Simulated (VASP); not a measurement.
# MoS2 in VASP: notebook, part 3 of 3

VASP 6.6.1. The steps go on from the part before.

**5. Single point, LDA (equal xy, yz and zx engineering shears of -0.5 %)**

File INCAR:

```
SYSTEM = MoS2
PREC     = Accurate       ! precision mode
ENCUT    = 520            ! plane-wave cutoff, eV
EDIFF    = 1E-6           ! SCF threshold, eV
ISMEAR   = 0              ! smearing method
SIGMA    = 0.01           ! smearing width, eV
LREAL    = .FALSE.        ! projectors in reciprocal space
LASPH    = .TRUE.         ! aspherical terms in the spheres
NELM     = 60             ! most SCF steps
ALGO     = Normal         ! electronic algorithm
ISIF     = 2              ! what is computed and relaxed
LWAVE    = .FALSE.        ! write WAVECAR
LCHARG   = .TRUE.         ! write CHGCAR
GGA      = CA             ! functional
LELF     = .TRUE.         ! ELF
LVHAR    = .TRUE.       
NBANDS   = 20             ! bands
```

File KPOINTS:

```
Automatic mesh
0
G
  8 8 8
  0 0 0
```

File POSCAR:

```
MoS2
1.0
    1.5459118772      0.8835975918      5.9844283841
   -1.5803772491      0.8914133146      5.9922441069
   -0.0104640714     -1.8199403497      5.9951048600
Mo S
1 2
Direct
    0.0004400698     -0.0002704734      0.0000869181
    0.2432685822      0.2482156871      0.2497858922
    0.4232913480      0.4190547863      0.4171271897
```

Potentials or basis: VASP PAW LDA potentials, release 64 (Mo_sv, S).

On the command line:

```
$ cat potpaw_LDA.64/Mo_sv/POTCAR potpaw_LDA.64/S/POTCAR > POTCAR
$ mpirun -np 1 vasp_std > vasp.out
```

OUTCAR:

```text
SYSTEM = MoS2
   PREC = Accurate
   ENCUT = 520
   EDIFF = 1E-6
   ISMEAR = 0
   LREAL = .FALSE.
   LASPH = .TRUE.
   NELM = 60
   ISIF = 2
   GGA = CA

 ion  position               nearest neighbor table
   1  0.000  1.000  0.000-   2 2.38   3 2.38   2 2.38   3 2.38   2 2.38   3 2.38
   2  0.243  0.248  0.250-   1 2.38   1 2.38   1 2.38
   3  0.423  0.419  0.417-   1 2.38   1 2.38   1 2.38

  LATTYP: Found a triclinic cell.
 ALAT       =     3.1263086655
 B/A-ratio  =     1.0021599973
 C/A-ratio  =     1.9971523010
 COS(alpha) =     0.0024701961
 COS(beta)  =     0.2448433936
 COS(gamma) =     0.5032376683

  Lattice vectors:

 A1 = (  -3.1262891263,   0.0078157228,   0.0078157228)
 A2 = (  -1.5699131777,   2.7113536643,  -0.0028607531)
 A3 = (  -1.5459118772,  -0.8835975918,  -5.9844283841)

Analysis of symmetry for initial positions (statically):
=====================================================================
 Subroutine PRICEL returns:
 Original cell was already a primitive cell.

 Routine SETGRP: Setting up the symmetry group for a
 triclinic supercell.

 Subroutine GETGRP returns: Found  1 space group operations
 (whereof  1 operations were pure point group operations)
 out of a pool of  2 trial point group operations.

The static configuration has the point symmetry C_1 .

Analysis of symmetry for dynamics (positions and initial velocities):
=====================================================================
 Subroutine PRICEL returns:
 Original cell was already a primitive cell.

 Routine SETGRP: Setting up the symmetry group for a
 triclinic supercell.

 Subroutine GETGRP returns: Found  1 space group operations
 (whereof  1 operations were pure point group operations)
 out of a pool of  2 trial point group operations.

The dynamic configuration has the point symmetry C_1 .

 Subroutine INISYM returns: Found  1 space group operations
 (whereof  1 operations are pure point group operations),
 and found     1 'primitive' translations

----------------------------------------------------------------------------------------

                                     Primitive cell

  volume of cell :      50.7050

  direct lattice vectors                    reciprocal lattice vectors
     1.545911877  0.883597592  5.984428384     0.320474366  0.185619360  0.056908034
    -1.580377249  0.891413315  5.992244107    -0.319269746  0.184015991  0.055304665
    -0.010464071 -1.819940350  5.995104860    -0.000786248 -0.369216978  0.054717791

  length of vectors
     6.243714545  6.260926400  6.265267325     0.374695730  0.372630731  0.373250361

  position of ions in fractional coordinates (direct lattice)
     0.000440070  0.999729527  0.000086918
     0.243268582  0.248215687  0.249785892
     0.423291348  0.419054786  0.417127190

  ion indices of the primitive-cell ions
   primitive index   ion index
                 1           1
                 2           2
                 3           3

----------------------------------------------------------------------------------------

 KPOINTS: Automatic mesh

Automatic generation of k-mesh.
 Grid dimensions read from file:
 generate k-points for:    8    8    8

 Generating k-lattice:

  Cartesian coordinates                     Fractional coordinates (reciprocal lattice)
     0.040059296  0.023202420  0.007113504     0.125000000 -0.000000000  0.000000000
    -0.039908718  0.023001999  0.006913083     0.000000000  0.125000000 -0.000000000
    -0.000098281 -0.046152122  0.006839724    -0.000000000 -0.000000000  0.125000000

  Length of vectors
     0.046836966  0.046578841  0.046656295

  Shift w.r.t. Gamma in fractional coordinates (k-lattice)
     0.000000000  0.000000000  0.000000000

 Subroutine IBZKPT returns following result:
 ===========================================

 Found    260 irreducible k-points:

 Following reciprocal coordinates:
            Coordinates               Weight
  0.000000  0.000000  0.000000      1.000000
  0.125000 -0.000000  0.000000      2.000000
  0.250000 -0.000000  0.000000      2.000000
  0.375000 -0.000000  0.000000      2.000000
  0.500000 -0.000000  0.000000      1.000000
  0.000000  0.125000  0.000000      2.000000
[... 16 lines left out ...]
  0.125000  0.375000  0.000000      2.000000
  0.250000  0.375000  0.000000      2.000000
 [... further k-points ...]
   k-points           NKPTS =    260   k-points in BZ     NKDIM =    260   number of bands    NBANDS=     20
   number of dos      NEDOS =    301   number of ions     NIONS =      3
   total plane-waves  NPLWV = 110592
   dimension x,y,z NGX =    48 NGY =   48 NGZ =   48
   dimension x,y,z NGXF=    96 NGYF=   96 NGZF=   96
   ions per type =               1   2
   NGX,Y,Z   is equivalent  to a cutoff of  12.78, 12.75, 12.74 a.u.
   NGXF,Y,Z  is equivalent  to a cutoff of  25.56, 25.49, 25.47 a.u.
 SYSTEM =  MoS2
   PREC   = accura    normal or accurate (medium, high low for compatibility)
   ISTART =      0    job   : 0-new  1-cont  2-samecut
   ICHARG =      2    charge: 1-file 2-atom 10-const
   ISPIN  =      1    spin polarized calculation?
   LNONCOLLINEAR =      F non collinear calculations
   LSORBIT =      F    spin-orbit coupling
   LASPH  =      T    aspherical Exc in radial PAW
   ENCUT  =  520.0 eV  38.22 Ry    6.18 a.u.  11.61 11.64 11.65*2*pi/ulx,y,z
   NELM   =     60;   NELMIN=  2; NELMDL= -5     # of ELM steps
   EDIFF  = 0.1E-05   stopping-criterion for ELM
   LREAL  =      F    real-space projection
   EDIFFG = 0.1E-04   stopping-criterion for IOM
   NSW    =      0    number of steps for IOM
   IBRION =     -1    ionic relax: 0-MD 1-quasi-New 2-CG
   NFREE  =      0    steps in history (QN), initial steepest desc. (CG)
   ISIF   =      2    stress and relaxation
   ISYM   =      2    0-nonsym 1-usesym 2-fastsym
   POTIM  = 0.5000    time-step for ionic-motion
   TEBEG  =    0.0;   TEEND  =   0.0 temperature during run
   PSTRESS=    0.0 pullay stress
   NELECT =      26.0000    total number of electrons
   NUPDOWN=      -1.0000    fix difference up-down
   EMIN   =  10.00;   EMAX   =-10.00  energy-range for DOS
   EFERMI =   0.00;   METHOD = LEGACY
   ISMEAR =     0;   SIGMA  =   0.01  broadening in eV -4-tet -1-fermi 0-gaus
   EFERMI_NEDOS =   21; number of points for ismear=-14 and -15
   IALGO  =     38    algorithm
   IMIX   =      4    mixing-type and parameters
     AMIX     =   0.40;   BMIX     =  1.00
     AMIX_MAG =   1.60;   BMIX_MAG =  1.00
  volume/ion in A,a.u.               =      16.90       114.06
  Fermi-wavevector in a.u.,A,eV,Ry     =   1.310335  2.476175 23.360912  1.716979
  Thomas-Fermi vector in A             =   2.440873
   LORBIT       =      0    0 simple, 1 ext, 2 COOP (PROOUT), +10 PAW based schemes
   GGA     = CA    functional components
   LHFCALC =     F    Hartree Fock is set to
   AEXX    =    0.0000 exact exchange contribution
   IVDW    =     0    specifies the selected vdW correction
   LEPSILON=     F    determine dielectric tensor
   LRPA    =     F    only Hartree local field effects (RPA)
 non-spin polarized calculation
 Gauss-broadening in eV      SIGMA  =   0.01
  energy-cutoff  :      520.00
  volume of cell :       50.70
 maximum number of plane-waves:      1383
 NGX is ok and might be reduce to    48

 number of electron      26.0000001 magnetization

 Free energy of the ion-electron system (eV)
  ---------------------------------------------------
  ext. energy  EPLUGINS =         0.00000000
  ---------------------------------------------------
  free energy    TOTEN  =       -24.47705625 eV

  energy without entropy =      -24.47705625  energy(sigma->0) =      -24.47705625

 E-fermi :   8.4599     XC(G=0): -11.4172

 val. band max:        8.2081153980   @ k =   0.5000   0.5000   0.5000
 cond. band min:       9.0449686380   @ k =  -0.1250  -0.0000   0.2500
 fundamental gap:      0.8368532400
 Fermi energy:         8.4599135757

 k-point     1 :       0.0000    0.0000    0.0000
  band No.  band energies     occupation
      1     -53.0406      2.00000
      2     -27.4345      2.00000
      3     -27.1488      2.00000
      4     -27.1401      2.00000
      5      -7.0839      2.00000
      6      -5.2055      2.00000
[... 12 lines left out ...]
     19      16.1918      0.00000
[... 513 lines left out ...]
      4     -27.2482      2.00000
      5      -5.5308      2.00000
      6      -4.8629      2.00000
[... 12 lines left out ...]
     19      16.1893      0.00000
     20      17.1251      0.00000

 [... further k-points ...]

------------------------ aborting loop because EDIFF is reached ----------------------------------------

  FORCE on cell =-STRESS in cart. coord.  units (eV):
  Direction    XX          YY          ZZ          XY          YZ          ZX
  --------------------------------------------------------------------------------------
  -------------------------------------------------------------------------------------
  Total        0.0516483      0.0370294      0.0221268      0.1528923      0.0345315      0.0444836
  in kB        1.6319834      1.1700550      0.6991622      4.8310963      1.0911270      1.4055944
  external PRESSURE =       1.1670669 kB  Pullay stress =       0.0000000 kB

 VOLUME and BASIS-vectors are now :
 -----------------------------------------------------------------------------
  energy-cutoff  :      520.00
  volume of cell :       50.70
      direct lattice vectors                 reciprocal lattice vectors
     1.545911877  0.883597592  5.984428384     0.320474366  0.185619360  0.056908034
    -1.580377249  0.891413315  5.992244107    -0.319269746  0.184015991  0.055304665
    -0.010464071 -1.819940350  5.995104860    -0.000786248 -0.369216978  0.054717791

 POSITION                                       TOTAL-FORCE (eV/Angst)
 -----------------------------------------------------------------------------------
     -1.57927      0.89140      5.99378         0.000044     -0.000013      0.000018
     -0.01882     -0.01838      4.44069         0.000039      0.000049     -0.011816
     -0.01226     -0.01158      7.54496        -0.000083     -0.000036      0.011798
 -----------------------------------------------------------------------------------
    total drift:                               -0.000008      0.000002     -0.000053

  FREE ENERGIE OF THE ION-ELECTRON SYSTEM (eV)
  ---------------------------------------------------
  free  energy   TOTEN  =       -24.4770562530 eV

  energy  without entropy=      -24.4770562530  energy(sigma->0) =      -24.47705625
```

Wall time 5 min (1 thread of Intel Xeon 6975P-C (Granite Rapids), shared host); peak memory 0.42 GiB.

What came out:

| Item | Value |
| --- | --- |
| Free energy | -24.4771 eV |
| Pressure | 0.1 GPa |
| Largest force | 0.012 eV/Å |
| Band gap on the k mesh | 0.84 eV (least direct gap 2.11 eV) |

Forces on the atoms (eV/Å):
```
Mo   0.000  0.000  0.000
S    0.000  0.000 -0.012
S    0.000  0.000  0.012
```

Stress tensor (GPa, compression positive):
```
0.16 0.48 0.14
0.48 0.12 0.11
0.14 0.11 0.07
```

Caveat: the cell differs from its parent crystal (equal xy, yz and zx engineering shears of -0.5 %). A k mesh can miss the band edges.

**6. Single point, LDA (equal xy, yz and zx engineering shears of +0.5 %)**

Edit INCAR of step 5 so:

```diff
@@ -8,3 +8,3 @@
 LASPH    = .TRUE.         ! aspherical terms in the spheres
-NELM     = 60             ! most SCF steps
+NELM     = 80             ! most SCF steps
 ALGO     = Normal         ! electronic algorithm
@@ -12,6 +12,4 @@
 LWAVE    = .FALSE.        ! write WAVECAR
-LCHARG   = .TRUE.         ! write CHGCAR
+LCHARG   = .FALSE.        ! write CHGCAR
 GGA      = CA             ! functional
-LELF     = .TRUE.         ! ELF
-LVHAR    = .TRUE.       
 NBANDS   = 20             ! bands
```

File KPOINTS:

```
regular mesh
0
G
  8 8 8
  0 0 0
```

File POSCAR:

```
MoS2
1.0
    1.5803772491      0.9213662768      5.9967565166
   -1.5459118772      0.9135505540      5.9889407938
    0.0104640714     -1.7899873875      5.9860800407
Mo S
1 2
Direct
   -0.0002643893      0.0004442758      0.0000765797
    0.2509015115      0.2459510608      0.2444176479
    0.4163628778      0.4206046634      0.4225057724
```

Potentials or basis: VASP PAW LDA potentials, release 64 (Mo_sv, S).

On the command line:

```
$ cat potpaw_LDA.64/Mo_sv/POTCAR potpaw_LDA.64/S/POTCAR > POTCAR
$ mpirun -np 1 vasp_std > vasp.out
```

OUTCAR:

```text
SYSTEM = MoS2
   PREC = Accurate
   ENCUT = 520
   EDIFF = 1E-6
   ISMEAR = 0
   LREAL = .FALSE.
   LASPH = .TRUE.
   NELM = 80
   ISIF = 2
   GGA = CA

 ion  position               nearest neighbor table
   1  1.000  0.000  0.000-   2 2.38   3 2.38   2 2.38   3 2.38   3 2.38   2 2.38
   2  0.251  0.246  0.244-   1 2.38   1 2.38   1 2.38
   3  0.416  0.421  0.423-   1 2.38   1 2.38   1 2.38

  LATTYP: Found a triclinic cell.
 ALAT       =     3.1195242712
 B/A-ratio  =     1.0021748170
 C/A-ratio  =     2.0028647383
 COS(alpha) =     0.0033537487
 COS(beta)  =     0.2482440282
 COS(gamma) =     0.4967424941

  Lattice vectors:

 A1 = (   1.5563759486,  -2.7035379415,  -0.0028607531)
 A2 = (   3.1262891263,   0.0078157228,   0.0078157228)
 A3 = (   0.0104640714,  -1.7899873875,   5.9860800407)

Analysis of symmetry for initial positions (statically):
=====================================================================
 Subroutine PRICEL returns:
 Original cell was already a primitive cell.

 Routine SETGRP: Setting up the symmetry group for a
 triclinic supercell.

 Subroutine GETGRP returns: Found  1 space group operations
[... 165 lines left out ...]
  energy without entropy =      -24.47706177  energy(sigma->0) =      -24.47706177

 E-fermi :   8.4634     XC(G=0): -11.4172

 val. band max:        8.2081055099   @ k =   0.5000   0.5000   0.5000
 cond. band min:       9.0454620874   @ k =   0.0000  -0.2500   0.1250
 fundamental gap:      0.8373565775
 Fermi energy:         8.4633591005

 k-point     1 :       0.0000    0.0000    0.0000
  band No.  band energies     occupation
      1     -53.0406      2.00000
      2     -27.4345      2.00000
      3     -27.1488      2.00000
      4     -27.1401      2.00000
      5      -7.0839      2.00000
      6      -5.2055      2.00000
[... 541 lines left out ...]
     19      16.1534      0.00000
     20      17.0794      0.00000

 [... further k-points ...]

------------------------ aborting loop because EDIFF is reached ----------------------------------------

  FORCE on cell =-STRESS in cart. coord.  units (eV):
  Direction    XX          YY          ZZ          XY          YZ          ZX
  --------------------------------------------------------------------------------------
  -------------------------------------------------------------------------------------
  Total        0.0357667      0.0529011      0.0220806     -0.1530603     -0.0349892     -0.0408589
  in kB        1.1301581      1.6715698      0.6977048     -4.8364049     -1.1055914     -1.2910616
  external PRESSURE =       1.1664776 kB  Pullay stress =       0.0000000 kB

 VOLUME and BASIS-vectors are now :
 -----------------------------------------------------------------------------
  energy-cutoff  :      520.00
  volume of cell :       50.70
      direct lattice vectors                 reciprocal lattice vectors
     1.580377249  0.921366277  5.996756517     0.319272730  0.183741759  0.054385263
    -1.545911877  0.913550554  5.988940794    -0.320471342  0.185337130  0.055980635
     0.010464071 -1.789987388  5.986080041     0.000782326 -0.369495174  0.056564581

 POSITION                                       TOTAL-FORCE (eV/Angst)
 -----------------------------------------------------------------------------------
      1.57927      0.92139      5.99829        -0.000176      0.000031      0.000017
      0.01886      0.01836      4.44069         0.000031     -0.000069     -0.011836
      0.01221      0.01159      7.54496         0.000146      0.000038      0.011819
 -----------------------------------------------------------------------------------
    total drift:                                0.000002      0.000000     -0.000053

  FREE ENERGIE OF THE ION-ELECTRON SYSTEM (eV)
  ---------------------------------------------------
  free  energy   TOTEN  =       -24.4770617723 eV

  energy  without entropy=      -24.4770617723  energy(sigma->0) =      -24.47706177
```

stdout:

```text
POSCAR found type information on POSCAR MoS
 POSCAR found :  2 types and       3 ions
 scaLAPACK will be used
 LDA part: xc-table for (Slater(with rela. corr.)+CA(PZ))
 , standard interpolation
 POSCAR, INCAR and KPOINTS ok, starting setup
 FFT: planning ... GRIDC
 FFT: planning ... GRID_SOFT
 FFT: planning ... GRID
 WAVECAR not read
 entering main loop
```

It took 5.1 min on 1 thread of Intel Xeon 6975P-C (Granite Rapids), shared host; peak memory 0.43 GiB.

What came out:

| Property | Result |
| --- | --- |
| Free energy | -24.4771 eV |
| Pressure | 0.1 GPa |
| Largest force | 0.012 eV/Å |
| Band gap on the k mesh | 0.84 eV (least direct gap 2.11 eV) |

Forces in eV/Å, atoms in the order of the input:
```
Mo   0.000  0.000  0.000
S    0.000  0.000 -0.012
S    0.000  0.000  0.012
```

Stress tensor (GPa, compression positive):
```
 0.11 -0.48 -0.13
-0.48  0.17 -0.11
-0.13 -0.11  0.07
```

Caveat: the cell differs from its parent crystal (equal xy, yz and zx engineering shears of +0.5 %).

**7. The runs side by side**

```tsv
cell	k mesh	smearing	gap on the mesh (eV)	pressure (GPa)	largest force (eV/Å)
a = 6.285 Å, angles 28.8°, 3 atoms, atomic positions A	8 × 8 × 8	gaussian 0.01 eV	0.87	0.0	0.01
a = 6.288 Å, angles 28.9°, 3 atoms, atomic positions B	8 × 8 × 8	gaussian 0.01 eV	0.86	-1.1	0.01
a = 6.257 Å, angles 28.9°, 3 atoms, atomic positions C	12 × 12 × 12	fermi-dirac 0.1 eV	0.75	0.1	0.02
a = 6.244, b = 6.261, c = 6.265 Å, angles 29.0, 28.9, 29.0°, 3 atoms, atomic positions D	8 × 8 × 8	gaussian 0.01 eV	0.84	0.1	0.01
a = 6.270, b = 6.252, c = 6.248 Å, angles 28.9, 29.0, 28.9°, 3 atoms, atomic positions E	8 × 8 × 8	gaussian 0.01 eV	0.84	0.1	0.01
```

Alike in all rows: task single point; level LDA; potentials or basis VASP PAW LDA potentials, release 64 (Mo_sv, S); no spin polarisation; cutoff (eV) 520.

Absolute energies hang on the potentials; compare differences alone.
